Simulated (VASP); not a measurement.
# MoSe2 in VASP: a series of runs

MoSe2 is run at these levels: PBE+D3(BJ); tasks: single point.

All numbers are computed with VASP 6.6.1; they aren't measurements. Logs are shortened: lines on timing, memory, paths and dates and some standing lists are left out, and cuts for length are marked.

### Step 1. The cell of the first run

The cell holds a slab with vacuum, 12 atoms: a = 6.640 Å, b = 6.640 Å, c = 15.150 Å, α = 90.00°, β = 90.00°, γ = 120.00°.

### Step 2. Single point, PBE+D3(BJ)

INCAR

```
  PREC = Accurate
  ENCUT = 400
  EDIFF = 1E-6
  ISMEAR = -1
  SIGMA = 0.02
  LREAL = F
  LASPH = T
  NELM = 120
  ALGO = Normal
  ISIF = 2
  LWAVE = F
  LCHARG = T
  GGA = PE
  IVDW = 12
  LELF = T
  LVHAR = T
  NBANDS = 64
  GGA_COMPAT = F
  NELMDL = -8
```

KPOINTS

```
regular mesh
0
Gamma
  2 2 1
```

POSCAR

```
MoSe2
1.0
    6.6400000000      0.0000000000      0.0000000000
   -3.3200000000      5.7504090000      0.0000000000
    0.0000000000      0.0000000000     15.1500000000
Mo Se
4 8
Direct
    0.0051985844      0.0294935543      0.1677293729
    0.0069126505      0.5088855419      0.1667920792
    0.4889348782     -0.0247808460      0.1619273927
    0.4885991710      0.4769573782      0.1781188119
    0.3487398032      0.1305820160      0.2834983498
    0.3270605289      0.1664403349      0.0629438944
    0.3195488982      0.6407544229      0.2727920792
    0.3149435740      0.6350678708      0.0641056106
    0.8591588333      0.2001248955      0.2735907591
    0.8152373165      0.1842999341      0.0566930693
    0.8553305212      0.7008718858      0.2762640264
    0.8391968993      0.6866468107      0.0762904290
```

Potentials or basis: VASP PAW PBE potentials, release 64 (Mo_sv, Se).

Run with:

```sh
$ cat potpaw_PBE.64/Mo_sv/POTCAR potpaw_PBE.64/Se/POTCAR > POTCAR
$ mpirun -np 1 vasp_std > vasp.out
```

OUTCAR:

```text
PREC = Accurate
   ENCUT = 400
   EDIFF = 1E-6
   ISMEAR = -1
   LREAL = F
   LASPH = T
   NELM = 120
   ISIF = 2
   GGA = PE
   IVDW = 12
   NELMDL = -8
 IVDW          = 12

 ion  position               nearest neighbor table
   1  0.005  0.029  0.168-  12 2.41   9 2.43   6 2.44  11 2.51  10 2.60   5 2.68   4 3.10   2 3.18
                             3 3.26   3 3.41   2 3.46
   2  0.007  0.509  0.167-   8 2.36   9 2.40  12 2.41   7 2.42  10 2.51  11 2.58   3 3.15   1 3.18
                             4 3.31   4 3.35   1 3.46
   3  0.489  0.975  0.162-   8 2.45  10 2.48   5 2.51   6 2.53   7 2.55   9 2.73   2 3.15   1 3.26
                             4 3.32   4 3.34   1 3.41
   4  0.489  0.477  0.178-   7 2.39   6 2.50  12 2.55   5 2.56   8 2.57  11 2.59   1 3.10   2 3.31
                             3 3.32   3 3.34   2 3.35
   5  0.349  0.131  0.283-   3 2.51   4 2.56   1 2.68
   6  0.327  0.166  0.063-   1 2.44   4 2.50   3 2.53
   7  0.320  0.641  0.273-   4 2.39   2 2.42   3 2.55
   8  0.315  0.635  0.064-   2 2.36   3 2.45   4 2.57
   9  0.859  0.200  0.274-   2 2.40   1 2.43   3 2.73
  10  0.815  0.184  0.057-   3 2.48   2 2.51   1 2.60
  11  0.855  0.701  0.276-   1 2.51   2 2.58   4 2.59
  12  0.839  0.687  0.076-   1 2.41   2 2.41   4 2.55

  LATTYP: Found a hexagonal cell.
 ALAT       =     6.6400000000
 C/A-ratio  =     2.2816265060

  Lattice vectors:

 A1 = (   6.6400000000,   0.0000000000,   0.0000000000)
 A2 = (  -3.3200000000,   5.7504090000,   0.0000000000)
 A3 = (   0.0000000000,   0.0000000000,  15.1500000000)

Analysis of symmetry for initial positions (statically):
=====================================================================
 Subroutine PRICEL returns:
 Original cell was already a primitive cell.

 Routine SETGRP: Setting up the symmetry group for a
 hexagonal supercell.

 Subroutine GETGRP returns: Found  1 space group operations
 (whereof  1 operations were pure point group operations)
 out of a pool of 24 trial point group operations.

The static configuration has the point symmetry C_1 .

Analysis of symmetry for dynamics (positions and initial velocities):
=====================================================================
 Subroutine PRICEL returns:
 Original cell was already a primitive cell.

 Routine SETGRP: Setting up the symmetry group for a
 hexagonal supercell.

 Subroutine GETGRP returns: Found  1 space group operations
 (whereof  1 operations were pure point group operations)
 out of a pool of 24 trial point group operations.

The dynamic configuration has the point symmetry C_1 .

 Subroutine INISYM returns: Found  1 space group operations
 (whereof  1 operations are pure point group operations),
 and found     1 'primitive' translations

----------------------------------------------------------------------------------------

                                     Primitive cell

  volume of cell :     578.4681

  direct lattice vectors                    reciprocal lattice vectors
     6.640000000  0.000000000  0.000000000     0.150602410  0.086950337  0.000000000
    -3.320000000  5.750409000  0.000000000     0.000000000  0.173900674  0.000000000
     0.000000000  0.000000000 15.150000000     0.000000000  0.000000000  0.066006601

  length of vectors
     6.640000000  6.640000276 15.150000000     0.173900681  0.173900674  0.066006601

  position of ions in fractional coordinates (direct lattice)
     0.005198584  0.029493554  0.167729373
     0.006912650  0.508885542  0.166792079
     0.488934878  0.975219154  0.161927393
     0.488599171  0.476957378  0.178118812
     0.348739803  0.130582016  0.283498350
     0.327060529  0.166440335  0.062943894
     0.319548898  0.640754423  0.272792079
     0.314943574  0.635067871  0.064105611
     0.859158833  0.200124895  0.273590759
     0.815237317  0.184299934  0.056693069
     0.855330521  0.700871886  0.276264026
     0.839196899  0.686646811  0.076290429

  ion indices of the primitive-cell ions
   primitive index   ion index
                 1           1
                 2           2
                 3           3
                 4           4
                 5           5
                 6           6
                 7           7
                 8           8
                 9           9
                10          10
                11          11
                12          12

----------------------------------------------------------------------------------------

 KPOINTS: regular mesh

Automatic generation of k-mesh.
 Grid dimensions read from file:
 generate k-points for:    2    2    1

 Generating k-lattice:

  Cartesian coordinates                     Fractional coordinates (reciprocal lattice)
     0.075301205  0.043475168  0.000000000     0.500000000  0.000000000  0.000000000
     0.000000000  0.086950337  0.000000000     0.000000000  0.500000000  0.000000000
     0.000000000  0.000000000  0.066006601     0.000000000  0.000000000  1.000000000

  Length of vectors
     0.086950341  0.086950337  0.066006601

  Shift w.r.t. Gamma in fractional coordinates (k-lattice)
     0.000000000  0.000000000  0.000000000

 Subroutine IBZKPT returns following result:
 ===========================================

 Found      4 irreducible k-points:

 Following reciprocal coordinates:
            Coordinates               Weight
  0.000000  0.000000  0.000000      1.000000
  0.500000  0.000000  0.000000      1.000000
  0.000000  0.500000  0.000000      1.000000
  0.500000  0.500000  0.000000      1.000000
   k-points           NKPTS =      4   k-points in BZ     NKDIM =      4   number of bands    NBANDS=     64
   number of dos      NEDOS =    301   number of ions     NIONS =     12
   total plane-waves  NPLWV = 230400
   dimension x,y,z NGX =    48 NGY =   48 NGZ =  100
   dimension x,y,z NGXF=    96 NGYF=   96 NGZF=  200
   ions per type =               4   8
   NGX,Y,Z   is equivalent  to a cutoff of  12.02, 12.02, 10.97 a.u.
   NGXF,Y,Z  is equivalent  to a cutoff of  24.04, 24.04, 21.95 a.u.
 SYSTEM =  unknown system
   PREC   = accura    normal or accurate (medium, high low for compatibility)
   ISTART =      0    job   : 0-new  1-cont  2-samecut
   ICHARG =      2    charge: 1-file 2-atom 10-const
   ISPIN  =      1    spin polarized calculation?
   LNONCOLLINEAR =      F non collinear calculations
   LSORBIT =      F    spin-orbit coupling
   LASPH  =      T    aspherical Exc in radial PAW
   ENCUT  =  400.0 eV  29.40 Ry    5.42 a.u.  10.83 10.83 24.71*2*pi/ulx,y,z
   NELM   =    120;   NELMIN=  2; NELMDL= -8     # of ELM steps
   EDIFF  = 0.1E-05   stopping-criterion for ELM
   LREAL  =      F    real-space projection
   EDIFFG = 0.1E-04   stopping-criterion for IOM
   NSW    =      0    number of steps for IOM
   IBRION =     -1    ionic relax: 0-MD 1-quasi-New 2-CG
   NFREE  =      0    steps in history (QN), initial steepest desc. (CG)
   ISIF   =      2    stress and relaxation
   ISYM   =      2    0-nonsym 1-usesym 2-fastsym
   POTIM  = 0.5000    time-step for ionic-motion
   TEBEG  =    0.0;   TEEND  =   0.0 temperature during run
   PSTRESS=    0.0 pullay stress
   NELECT =     104.0000    total number of electrons
   NUPDOWN=      -1.0000    fix difference up-down
   EMIN   =  10.00;   EMAX   =-10.00  energy-range for DOS
   EFERMI =   0.00;   METHOD = LEGACY
   ISMEAR =    -1;   SIGMA  =   0.02  broadening in eV -4-tet -1-fermi 0-gaus
   EFERMI_NEDOS =   21; number of points for ismear=-14 and -15
   IALGO  =     38    algorithm
   IMIX   =      4    mixing-type and parameters
     AMIX     =   0.40;   BMIX     =  1.00
     AMIX_MAG =   1.60;   BMIX_MAG =  1.00
  volume/ion in A,a.u.               =      48.21       325.31
  Fermi-wavevector in a.u.,A,eV,Ry     =   0.923973  1.746057 11.615659  0.853727
  Thomas-Fermi vector in A             =   2.049668
   LORBIT       =      0    0 simple, 1 ext, 2 COOP (PROOUT), +10 PAW based schemes
   GGA     = PE    functional components
   LHFCALC =     F    Hartree Fock is set to
   AEXX    =    0.0000 exact exchange contribution
   IVDW    =    12    specifies the selected vdW correction
   LEPSILON=     F    determine dielectric tensor
   LRPA    =     F    only Hartree local field effects (RPA)
 non-spin polarized calculation
  energy-cutoff  :      400.00
  volume of cell :      578.47
 maximum number of plane-waves:     10524
 NGX is ok and might be reduce to    48
   NGX = 21   NGY = 21   NGZ = 49

 number of electron     103.9999994 magnetization

 Free energy of the ion-electron system (eV)
  ---------------------------------------------------
  ext. energy  EPLUGINS =         0.00000000
  ---------------------------------------------------
  free energy    TOTEN  =       -78.29711553 eV

  energy without entropy =      -78.29711553  energy(sigma->0) =      -78.29711553

 E-fermi :  -0.0340     XC(G=0):  -5.1434

 val. band max:       -0.5492283617   @ k =   0.0000   0.0000   0.0000
 cond. band min:       0.9271691590   @ k =   0.0000   0.5000   0.0000
 fundamental gap:      1.4763975207
 Fermi energy:        -0.0340297546

 k-point     1 :       0.0000    0.0000    0.0000
  band No.  band energies     occupation
      1     -61.3918      2.00000
      2     -61.3611      2.00000
      3     -61.3368      2.00000
      4     -61.2805      2.00000
      5     -35.6857      2.00000
      6     -35.6717      2.00000
[... 56 lines left out ...]
     63       2.8069      0.00000
     64       3.0963      0.00000

 k-point     2 :       0.5000    0.0000    0.0000
  band No.  band energies     occupation
      1     -61.3901      2.00000
      2     -61.3615      2.00000
      3     -61.3376      2.00000
      4     -61.2811      2.00000
      5     -35.6547      2.00000
      6     -35.6297      2.00000
[... 56 lines left out ...]
     63       2.2012      0.00000
     64       2.6954      0.00000

 k-point     3 :       0.0000    0.5000    0.0000
  band No.  band energies     occupation
      1     -61.3904      2.00000
      2     -61.3604      2.00000
      3     -61.3384      2.00000
      4     -61.2810      2.00000
      5     -35.6378      2.00000
      6     -35.6177      2.00000
[... 56 lines left out ...]
     63       2.3634      0.00000
     64       2.5645      0.00000

 k-point     4 :       0.5000    0.5000    0.0000
  band No.  band energies     occupation
      1     -61.3899      2.00000
      2     -61.3622      2.00000
      3     -61.3369      2.00000
      4     -61.2812      2.00000
      5     -35.6494      2.00000
      6     -35.5985      2.00000
[... 56 lines left out ...]
     63       2.3637      0.00000
     64       2.4735      0.00000

------------------------ aborting loop because EDIFF is reached ----------------------------------------

 Edisp (eV)   -4.15291

 E8    (eV) :    -1.9032

  FORCE on cell =-STRESS in cart. coord.  units (eV):
  Direction    XX          YY          ZZ          XY          YZ          ZX
  --------------------------------------------------------------------------------------
  -------------------------------------------------------------------------------------
  Total       2.83919     3.86427    14.71230     0.87830     0.43914    -7.37099
  in kB       7.86368    10.70284    40.74851     2.43261     1.21627   -20.41537
  external pressure =       19.77 kB  Pullay stress =        0.00 kB

 VOLUME and BASIS-vectors are now :
 -----------------------------------------------------------------------------
  energy-cutoff  :      400.00
  volume of cell :      578.47
      direct lattice vectors                 reciprocal lattice vectors
     6.640000000  0.000000000  0.000000000     0.150602410  0.086950337  0.000000000
    -3.320000000  5.750409000  0.000000000     0.000000000  0.173900674  0.000000000
     0.000000000  0.000000000 15.150000000     0.000000000  0.000000000  0.066006601

 POSITION                                       TOTAL-FORCE (eV/Angst)
 -----------------------------------------------------------------------------------
     -0.06340      0.16960      2.54110         0.869059     -0.477993      1.112716
     -1.64360      2.92630      2.52690        -1.767699     -0.321819      1.004369
      0.00880      5.60791      2.45320         0.227503      1.332013      1.880415
      1.66080      2.74270      2.69850         1.199666      0.708963     -0.938190
      1.88210      0.75090      4.29500        -1.096935      0.758880     -0.446982
      1.61910      0.95710      0.95360         0.559587     -0.049746     -1.105965
     -0.00550      3.68460      4.13280         0.366317      1.213343      2.105304
     -0.01720      3.65190      0.97120         1.534352      0.457614     -2.085382
      5.04040      1.15080      4.14490        -1.344454     -1.555733      1.187448
      4.80130      1.05980      0.85890         0.974755     -0.532524     -0.659127
      3.35250      4.03030      4.18540        -0.410364     -0.893592      0.717330
      3.29260      3.94850      1.15580        -1.111788     -0.639405     -2.771936
 -----------------------------------------------------------------------------------
    total drift:                                0.000044      0.000171     -0.000495

  FREE ENERGIE OF THE ION-ELECTRON SYSTEM (eV)
  ---------------------------------------------------
  free  energy   TOTEN  =       -82.4500229926 eV

  energy  without entropy=      -82.4500229926  energy(sigma->0) =      -82.45002299
```

It took 9.4 min on 1 thread of Intel Xeon 8259CL, shared host; peak memory 0.53 GiB.

What came out:

```
Free energy                : -82.4500 eV
Largest force              : 3.054 eV/Å
Band gap on the k mesh     : 1.48 eV (least direct gap 1.53 eV)
Dispersion energy per atom : -0.346 eV
```

Forces on the atoms (eV/Å):
```
Mo   0.869 -0.478  1.113
Mo  -1.768 -0.322  1.004
Mo   0.228  1.332  1.880
Mo   1.200  0.709 -0.938
Se  -1.097  0.759 -0.447
Se   0.560 -0.050 -1.106
Se   0.366  1.213  2.105
Se   1.534  0.458 -2.085
Se  -1.344 -1.556  1.187
Se   0.975 -0.533 -0.659
Se  -0.410 -0.894  0.717
Se  -1.112 -0.639 -2.772
```

Levels at points of the mesh, in eV from the valence-band top:
```
           k point  band 48  band 49  band 50  band 51  band 52  band 53  band 54  band 55  band 56  band 57
(0.00, 0.00, 0.00)    -0.72    -0.62    -0.57    -0.44     0.00     1.53     1.71     1.78     2.10     2.25
(0.50, 0.00, 0.00)    -0.96    -0.82    -0.64    -0.57    -0.22     1.53     1.65     1.75     1.88     2.15
(0.00, 0.50, 0.00)    -0.93    -0.91    -0.68    -0.46    -0.33     1.48     1.65     1.74     1.95     2.21
(0.50, 0.50, 0.00)    -0.99    -0.83    -0.66    -0.45    -0.28     1.49     1.75     1.83     1.97     2.01
```

Caveat: the k points lie up to 0.55 Å⁻¹ apart; the atoms stand as in a frame of molecular dynamics.

### Step 3. Single point, PBE+D3(BJ)

INCAR

```
PREC = Accurate
ENCUT = 400
EDIFF = 1E-6
ISMEAR = -1
SIGMA = 0.02
LREAL = False
LASPH = True
NELM = 120
ALGO = Normal
ISIF = 2
LWAVE = False
LCHARG = True
GGA = PE
IVDW = 12
LELF = True
LVHAR = True
NBANDS = 64
GGA_COMPAT = False
NELMDL = -8
```

KPOINTS is that of step 2.

POSCAR

```
MoSe2
1.0
    6.6400000000      0.0000000000      0.0000000000
   -3.3200000000      5.7504090000      0.0000000000
    0.0000000000      0.0000000000     15.1500000000
Mo Se
4 8
Direct
    0.0019264741      0.0060517434      0.1736435644
   -0.0108691453      0.5206412274      0.1609108911
    0.5113141631     -0.0160162521      0.1676303630
    0.5149263805      0.4962081828      0.1739471947
    0.3078338048      0.1460591760      0.2735313531
    0.3468240338      0.1534673447      0.0731155116
    0.2977343571      0.6460410033      0.2726072607
    0.3244523151      0.6286335459      0.0579273927
    0.8340010952      0.1886648411      0.2757689769
    0.8442973836      0.1847694660      0.0645676568
    0.8757478592      0.6891162003      0.2846534653
    0.8147471835      0.6882293068      0.0620990099
```

Potentials or basis: VASP PAW PBE potentials, release 64 (Mo_sv, Se).

Run with:

```sh
$ cat potpaw_PBE.64/Mo_sv/POTCAR potpaw_PBE.64/Se/POTCAR > POTCAR
$ mpirun -np 1 vasp_std > vasp.out
```

It took 9.9 min on 1 thread of Intel Xeon 8259CL, shared host; peak memory 0.53 GiB.

Results (log left out):

| Quantity | Value |
| --- | --- |
| Free energy | -82.3719 eV |
| Largest force | 3.927 eV/Å |
| Band gap on the k mesh | 1.25 eV (least direct gap 1.41 eV) |
| Dispersion energy per atom | -0.346 eV |

Forces on the atoms (eV/Å):
```
Mo  -1.637 -0.198 -1.438
Mo   1.333 -1.045  1.203
Mo  -1.279 -0.375  1.244
Mo  -1.658  0.105  0.905
Se   2.900  1.235  2.343
Se  -0.720  0.372 -2.361
Se   1.943  0.593  0.706
Se   0.143  1.270 -0.080
Se   0.057 -0.338  0.372
Se   0.141 -0.933 -1.717
Se  -2.087 -0.776  0.095
Se   0.863  0.089 -1.269
```

Levels at points of the mesh, in eV from the valence-band top:
| k point | band 48 | band 49 | band 50 | band 51 | band 52 | band 53 | band 54 | band 55 | band 56 | band 57 |
| --- | --- | --- | --- | --- | --- | --- | --- | --- | --- | --- |
| (0.00, 0.00, 0.00) | -0.75 | -0.69 | -0.56 | -0.37 | 0.00 | 1.52 | 1.74 | 1.98 | 2.16 | 2.24 |
| (0.50, 0.00, 0.00) | -0.92 | -0.86 | -0.69 | -0.53 | -0.14 | 1.30 | 1.71 | 1.91 | 2.05 | 2.09 |
| (0.00, 0.50, 0.00) | -0.83 | -0.76 | -0.76 | -0.47 | -0.13 | 1.57 | 1.71 | 1.74 | 1.92 | 2.13 |
| (0.50, 0.50, 0.00) | -1.07 | -0.70 | -0.62 | -0.52 | -0.16 | 1.25 | 1.65 | 1.90 | 2.07 | 2.12 |

Caveat: the k points lie up to 0.55 Å⁻¹ apart; the atoms stand as in a frame of molecular dynamics.
